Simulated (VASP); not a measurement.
Write the native input for VASP 6.6.1 that does the following.

- Task: relaxation of cell and atoms
- Functional: PBE
- Potentials or basis: VASP PAW PBE potentials, release 64 (Sb, C)
- Cutoff: 600 eV
- k mesh: 6 × 6 × 2
- Occupations: gaussian, width 0.1 eV
- Spin: no spin polarisation
- Dipole correction: no
- Further INCAR settings: ALGO = Normal; EDIFF = 1e-06; IBRION = 2; EDIFFG = -0.04; NSW = 90; ISIF = 3

The structure of SbC2 lies in POSCAR:

```
SbC2
1.0
    3.2316632100      0.0000000000      0.0000000000
   -1.6158316000      2.7987024400      0.0000000000
    0.0000000000      0.0000000000      8.2257886500
Sb C
2 4
Direct
    0.0000000000      0.0000000000      0.5000000000
    0.0000000000      0.0000000000      0.0000000000
    0.6666666700      0.3333333300      0.3797952800
    0.3333333300      0.6666666700      0.6202047200
    0.3333333300      0.6666666700      0.8797952800
    0.6666666700      0.3333333300      0.1202047200
```

The cell was generated, and may not be a known phase.

The input as run:

INCAR

```
SYSTEM = SbC2
PREC     = Accurate       ! precision mode
ENCUT    = 600            ! plane-wave cutoff, eV
EDIFF    = 1E-6           ! SCF threshold, eV
ISMEAR   = 0              ! smearing method
SIGMA    = 0.1            ! smearing width, eV
LREAL    = .FALSE.        ! projectors in reciprocal space
LASPH    = .TRUE.         ! aspherical terms in the spheres
NELM     = 60             ! most SCF steps
ALGO     = Normal         ! electronic algorithm
ISIF     = 3              ! what is computed and relaxed
LWAVE    = .FALSE.        ! write WAVECAR
LCHARG   = .FALSE.        ! write CHGCAR
GGA      = PE             ! functional
IBRION   = 2              ! ionic algorithm
NSW      = 90             ! ionic steps
EDIFFG   = -0.04          ! ionic threshold
```

KPOINTS

```
Automatic mesh
0
G
  6 6 2
  0 0 0
```

Potentials or basis: VASP PAW PBE potentials, release 64 (Sb, C).

Run with:

```bash
$ cat potpaw_PBE.64/Sb/POTCAR potpaw_PBE.64/C/POTCAR > POTCAR
$ mpirun -np 1 vasp_std > vasp.out
```

Results of the run:

- Relaxed volume: 13.55 Å³/atom
- Relaxed cell: a = 3.443 Å, b = 3.443 Å, c = 7.917 Å, α = 90.00°, β = 90.00°, γ = 120.00°
- Space group after relaxing (to 0.1 Å): P6_3/mmc (No. 194)
- Pressure after relaxing: 0.1 GPa
- Largest force after relaxing: 0.004 eV/Å
- Band gap on the k mesh: zero (bands 13 and 14 overlap by 2.48 eV)

Caveat: the k points lie up to 0.40 Å⁻¹ apart in the final cell, too coarse for converged energies and pressures of a metal; spin-orbit coupling is left out, which moves the levels of the heavy elements.

It took 3.8 min on 1 thread of Intel(R) Xeon(R) 6975P-C (Granite Rapids) (shared host), peak memory 0.25 GiB.
